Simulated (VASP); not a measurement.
# MgTe (F-43m) in VASP: G0W0 quasiparticle levels with PBE

Aim: the G0W0 quasiparticle levels of MgTe with PBE.

Everything below comes from runs of VASP 6.6.1. Logs are shortened: lines on timing, memory, paths and dates and some standing lists are left out, and cuts for length are marked.

## (1) The cell of the first run

It takes space group F-43m (No. 216, cubic). The conventional cell has a = 6.466 Å, b = 6.466 Å, c = 6.466 Å, α = 90.00°, β = 90.00°, γ = 90.00°. Within 3.7 Å of Mg (site symmetry -43m) lie 4 Te at 2.80 Å. Te (site symmetry -43m) has 4 Mg at 2.80 Å within 3.7 Å.

## (2) G0W0 quasiparticle levels, PBE

File POSCAR:

```
MgTe
1.0
    0.0000000000      3.2331198836      3.2331198836
    3.2331198836      0.0000000000      3.2331198836
    3.2331198836      3.2331198836      0.0000000000
Mg Te
1 1
Direct
    0.0000000000      0.0000000000      0.0000000000
    0.7500000000      0.7500000000      0.7500000000
```

File INCAR.step1:

```
SYSTEM = MgTe
  PREC = Accurate
  ENCUT = 500
  EDIFF = 1E-8
  ISMEAR = 0
  SIGMA = 0.01
  LREAL = .FALSE.
  LASPH = .TRUE.
  NELM = 80
  ALGO = Normal
  LWAVE = .TRUE.
  LCHARG = .FALSE.
  GGA = PE
```

File INCAR.step2:

```
SYSTEM = MgTe
  PREC = Accurate
  ENCUT = 500
  EDIFF = 1E-8
  ISMEAR = 0
  SIGMA = 0.01
  LREAL = .FALSE.
  LASPH = .TRUE.
  NELM = 1
  ALGO = Exact
  LWAVE = .TRUE.
  LCHARG = .FALSE.
  GGA = PE
  NBANDS = 258
  LOPTICS = .TRUE.
  ISTART = 1
```

File INCAR.step3:

```
SYSTEM = MgTe
  PREC = Accurate
  ENCUT = 500
  EDIFF = 1E-8
  ISMEAR = 0
  SIGMA = 0.01
  LREAL = .FALSE.
  LASPH = .TRUE.
  ALGO = EVGW0
  LWAVE = .FALSE.
  LCHARG = .FALSE.
  GGA = PE
  NELMGW = 1
  NBANDS = 258
  ENCUTGW = 140.0
  NOMEGA = 96
  PRECFOCK = Fast
  ISTART = 1
  NBANDSGW = 12
  OMEGAMAX = 20
```

File KPOINTS:

```
Automatic mesh
0
G
  4 4 4
  0 0 0
```

Potentials or basis: VASP PAW PBE potentials, release 64 (Mg_GW, Te_GW).

Command:

```bash
cat potpaw_PBE.64/Mg_GW/POTCAR potpaw_PBE.64/Te_GW/POTCAR > POTCAR
cp INCAR.step1 INCAR
mpirun -np 1 vasp_std > vasp.out
cp INCAR.step2 INCAR
mpirun -np 1 vasp_std > vasp.out
cp INCAR.step3 INCAR
mpirun -np 1 vasp_std > vasp.out
```

OUTCAR:

```text
SYSTEM = MgTe
   PREC = Accurate
   ENCUT = 500
   EDIFF = 1E-8
   ISMEAR = 0
   LREAL = .FALSE.
   LASPH = .TRUE.
   GGA = PE
   NELMGW = 1
   ENCUTGW = 140.0
   PRECFOCK = Fast
   ISTART = 1

 ion  position               nearest neighbor table
   1  0.000  0.000  0.000-   2 2.80   2 2.80   2 2.80   2 2.80
   2  0.750  0.750  0.750-   1 2.80   1 2.80   1 2.80   1 2.80

  LATTYP: Found a face centered cubic cell.
 ALAT       =     6.4662397672

  Lattice vectors:

 A1 = (   0.0000000000,   3.2331198836,   3.2331198836)
 A2 = (   3.2331198836,   0.0000000000,   3.2331198836)
 A3 = (   3.2331198836,   3.2331198836,   0.0000000000)

Analysis of symmetry for initial positions (statically):
=====================================================================
 Subroutine PRICEL returns:
 Original cell was already a primitive cell.

 Routine SETGRP: Setting up the symmetry group for a
 face centered cubic supercell.

 Subroutine GETGRP returns: Found 24 space group operations
 (whereof 24 operations were pure point group operations)
 out of a pool of 48 trial point group operations.

The static configuration has the point symmetry T_d .

Analysis of symmetry for dynamics (positions and initial velocities):
=====================================================================
 Subroutine PRICEL returns:
 Original cell was already a primitive cell.

 Routine SETGRP: Setting up the symmetry group for a
 face centered cubic supercell.

 Subroutine GETGRP returns: Found 24 space group operations
 (whereof 24 operations were pure point group operations)
 out of a pool of 48 trial point group operations.

The dynamic configuration has the point symmetry T_d .

 Subroutine INISYM returns: Found 24 space group operations
 (whereof 24 operations are pure point group operations),
 and found     1 'primitive' translations

----------------------------------------------------------------------------------------

                                     Primitive cell

  volume of cell :      67.5920

  direct lattice vectors                    reciprocal lattice vectors
     0.000000000  3.233119884  3.233119884    -0.154649384  0.154649384  0.154649384
     3.233119884  0.000000000  3.233119884     0.154649384 -0.154649384  0.154649384
     3.233119884  3.233119884  0.000000000     0.154649384  0.154649384 -0.154649384

  length of vectors
     4.572321988  4.572321988  4.572321988     0.267860591  0.267860591  0.267860591

  position of ions in fractional coordinates (direct lattice)
     0.000000000  0.000000000  0.000000000
     0.750000000  0.750000000  0.750000000

  ion indices of the primitive-cell ions
   primitive index   ion index
                 1           1
                 2           2

----------------------------------------------------------------------------------------

 KPOINTS: Automatic mesh

Automatic generation of k-mesh.
 Grid dimensions read from file:
 generate k-points for:    4    4    4

 Generating k-lattice:

  Cartesian coordinates                     Fractional coordinates (reciprocal lattice)
    -0.038662346  0.038662346  0.038662346     0.250000000  0.000000000  0.000000000
     0.038662346 -0.038662346  0.038662346     0.000000000  0.250000000  0.000000000
     0.038662346  0.038662346 -0.038662346     0.000000000  0.000000000  0.250000000

  Length of vectors
     0.066965148  0.066965148  0.066965148

  Shift w.r.t. Gamma in fractional coordinates (k-lattice)
     0.000000000  0.000000000  0.000000000

 Subroutine IBZKPT returns following result:
 ===========================================

 Found      8 irreducible k-points:

 Following reciprocal coordinates:
            Coordinates               Weight
  0.000000  0.000000  0.000000      1.000000
  0.250000  0.000000  0.000000      8.000000
  0.500000  0.000000  0.000000      4.000000
  0.250000  0.250000  0.000000      6.000000
  0.500000  0.250000  0.000000     24.000000
 -0.250000  0.250000  0.000000     12.000000
  0.500000  0.500000  0.000000      3.000000
 -0.250000  0.500000  0.250000      6.000000
   k-points           NKPTS =      8   k-points in BZ     NKDIM =     64   number of bands    NBANDS=    258
   number of dos      NEDOS =    301   number of ions     NIONS =      2
   total plane-waves  NPLWV =  46656
   dimension x,y,z NGX =    36 NGY =   36 NGZ =   36
   dimension x,y,z NGXF=    72 NGYF=   72 NGZF=   72
   ions per type =               1   1
   NGX,Y,Z   is equivalent  to a cutoff of  13.09, 13.09, 13.09 a.u.
   NGXF,Y,Z  is equivalent  to a cutoff of  26.18, 26.18, 26.18 a.u.
 SYSTEM =  MgTe
   PREC   = accura    normal or accurate (medium, high low for compatibility)
   ISTART =      1    job   : 0-new  1-cont  2-samecut
   ICHARG =      0    charge: 1-file 2-atom 10-const
   ISPIN  =      1    spin polarized calculation?
   LNONCOLLINEAR =      F non collinear calculations
   LSORBIT =      F    spin-orbit coupling
   LASPH  =      T    aspherical Exc in radial PAW
   ENCUT  =  500.0 eV  36.75 Ry    6.06 a.u.   8.34  8.34  8.34*2*pi/ulx,y,z
   NELM   =     60;   NELMIN=  2; NELMDL=  0     # of ELM steps
   EDIFF  = 0.1E-07   stopping-criterion for ELM
   LREAL  =      F    real-space projection
   EDIFFG = 0.1E-06   stopping-criterion for IOM
   NSW    =      0    number of steps for IOM
   IBRION =     -1    ionic relax: 0-MD 1-quasi-New 2-CG
   NFREE  =      0    steps in history (QN), initial steepest desc. (CG)
   ISIF   =      0    stress and relaxation
   ISYM   =      3    0-nonsym 1-usesym 2-fastsym
   POTIM  = 0.5000    time-step for ionic-motion
   TEBEG  =    0.0;   TEEND  =   0.0 temperature during run
   PSTRESS=    0.0 pullay stress
   NELECT =       8.0000    total number of electrons
   NUPDOWN=      -1.0000    fix difference up-down
   EMIN   =  10.00;   EMAX   =-10.00  energy-range for DOS
   EFERMI =   0.00;   METHOD = LEGACY
   ISMEAR =     0;   SIGMA  =   0.01  broadening in eV -4-tet -1-fermi 0-gaus
   EFERMI_NEDOS =   21; number of points for ismear=-14 and -15
   IALGO  =     38    algorithm
   IMIX   =      4    mixing-type and parameters
     AMIX     =   0.40;   BMIX     =  1.00
     AMIX_MAG =   1.60;   BMIX_MAG =  1.00
  volume/ion in A,a.u.               =      33.80       228.07
  Fermi-wavevector in a.u.,A,eV,Ry     =   0.803785  1.518933  8.790312  0.646070
  Thomas-Fermi vector in A             =   1.911718
   LORBIT       =      0    0 simple, 1 ext, 2 COOP (PROOUT), +10 PAW based schemes
   GGA     = PE    functional components
   LHFCALC =     T    Hartree Fock is set to
   PRECFOCK=fast      Normal, Fast or Accurate (Low or Medium for compatibility)
   ENCUT4O =  -1.0   cutoff for four orbital integrals eV
   NKREDX  =     1    reduce k-point grid by
   NKREDY  =     1    reduce k-point grid by
   NKREDZ  =     1    reduce k-point grid by
   AEXX    =    1.0000 exact exchange contribution
   HFSCREEN=    0.0000 screening length (either q_TF or 0.3 A-1)
   HFSCREENC=   0.0000 screening length for correlation (either q_TF or 0.3 A-1)
   ENCUTFOCK=  -1.0 apply spherical cutoff to Coloumb kernel
   IVDW    =     0    specifies the selected vdW correction
   LEPSILON=     F    determine dielectric tensor
   LRPA    =     F    only Hartree local field effects (RPA)
   LRPAFORCE           =     F    calculate RPA forces
   ENCUTGW             = 140.0    cutoff for response function in eV
   ENCUTGWSOFT         = 112.0    soft cutoff for Coulomb kernel in GW response function in eV
   ENCUTLF             =  -1.0    cutoff for local field effects
   NELMGW              =     1    number of iterations in solving QP/BSE equation
   NELMHF              =     1    number of iterations in the inner HF iteration
   NKREDLFX            =     1    NKREDLFY  =   1   NKREDLFZ  =   1
 non-spin polarized calculation
 Gauss-broadening in eV      SIGMA  =   0.01
  energy-cutoff  :      500.00
  volume of cell :       67.59
 maximum number of plane-waves:      1724
 NGX is ok and might be reduce to    36
   NGX = 17   NGY = 17   NGZ = 17
 maximum number of plane-waves:       266
 NGX is ok and might be reduce to    18

 QP shifts <psi_nk| G(iteration)W_0 |psi_nk>: iteration 1
 for sc-GW calculations column KS-energies equals QP-energies in previous step
 and V_xc(KS)=  KS-energies - (<T + V_ion + V_H > + <T+V_H+V_ion>^1  + <V_x>^1)

 k-point   1 :       0.0000    0.0000    0.0000
  band No.  KS-energies  QP-energies   sigma(KS)   V_xc(KS)     V^pw_x(r,r')   Z            occupation Imag(sigma)

      1      -8.2941      -9.0792     -11.8728     -10.7392     -17.1236       0.6926       2.0000       1.0751
      2       1.8785       0.9452     -11.7160     -10.4905     -12.7923       0.7616       2.0000       0.0315
      3       1.8785       0.9452     -11.7160     -10.4905     -12.7923       0.7616       2.0000       0.0315
      4       1.8785       0.9452     -11.7160     -10.4905     -12.7923       0.7616       2.0000       0.0315
      5       4.2784       4.6515      -7.2348      -7.7111      -3.8962       0.7832       0.0000      -0.0635
      6       7.3229       7.6570      -7.2594      -7.6997      -3.3838       0.7588       0.0000      -0.0846
      7       7.3229       7.6570      -7.2594      -7.6997      -3.3838       0.7588       0.0000      -0.0846
      8       7.3229       7.6570      -7.2594      -7.6997      -3.3838       0.7588       0.0000      -0.0846
      9      10.4948      10.8098      -7.5034      -7.9296      -3.0977       0.7390       0.0000      -0.1436
     10      10.4948      10.8098      -7.5034      -7.9296      -3.0977       0.7390       0.0000      -0.1436
     11      10.5712      10.7234      -6.3013      -6.5081      -1.6715       0.7363       0.0000      -0.1886
     12      12.2165      12.2326      -6.3988      -6.4206      -1.5668       0.7355       0.0000      -0.3304

 k-point   2 :       0.2500    0.0000    0.0000
  band No.  KS-energies  QP-energies   sigma(KS)   V_xc(KS)     V^pw_x(r,r')   Z            occupation Imag(sigma)
[... 97 lines left out ...]
      1      -7.5006      -8.1160     -12.2534     -11.3432     -17.2500       0.6761       2.0000       0.9050
      2      -0.8140      -1.7863     -10.4628      -9.1068     -12.4346       0.7170       2.0000       0.0793
      3       0.0087      -1.0272     -10.6502      -9.2454     -12.2789       0.7374       2.0000       0.0582
      4       0.4342      -0.5659     -10.6734      -9.3312     -12.1040       0.7451       2.0000       0.0477
      5       6.4480       6.5436      -7.0841      -7.2082      -3.4886       0.7704       0.0000      -0.0768
      6       7.4852       7.9406      -8.1482      -8.7540      -4.1858       0.7518       0.0000      -0.0930
      7       8.0477       8.3433      -6.8971      -7.2918      -2.7207       0.7489       0.0000      -0.1032
      8       8.2728       8.4568      -7.1369      -7.3792      -3.2065       0.7594       0.0000      -0.0928
      9      11.6526      11.8383      -7.7016      -7.9659      -2.5299       0.7027       0.0000      -0.3098
     10      12.9026      13.0425      -7.5468      -7.7382      -2.3618       0.7305       0.0000      -0.4057
     11      13.1493      13.5405      -8.4951      -9.0313      -3.3258       0.7296       0.0000      -0.3938
     12      14.0672      14.4802      -8.0312      -8.5823      -2.8354       0.7494       0.0000      -0.4944
```

It took 15 min on 1 thread of Intel Xeon 8259CL, shared host; peak memory 0.85 GiB.

What came out:

```
Quasiparticle gap                                   : 3.71 eV
Least direct quasiparticle gap                      : 3.71 eV
Band gap of the starting levels on the mesh         : 2.40 eV
Least direct gap of the starting levels on the mesh : 2.40 eV
```

Caveat: the k points lie up to 0.42 Å⁻¹ apart; bands, screening cutoff and mesh are small and nothing is extrapolated, so the quasiparticle values aren't converged; spin-orbit coupling is left out, which moves the levels of the heavy elements.
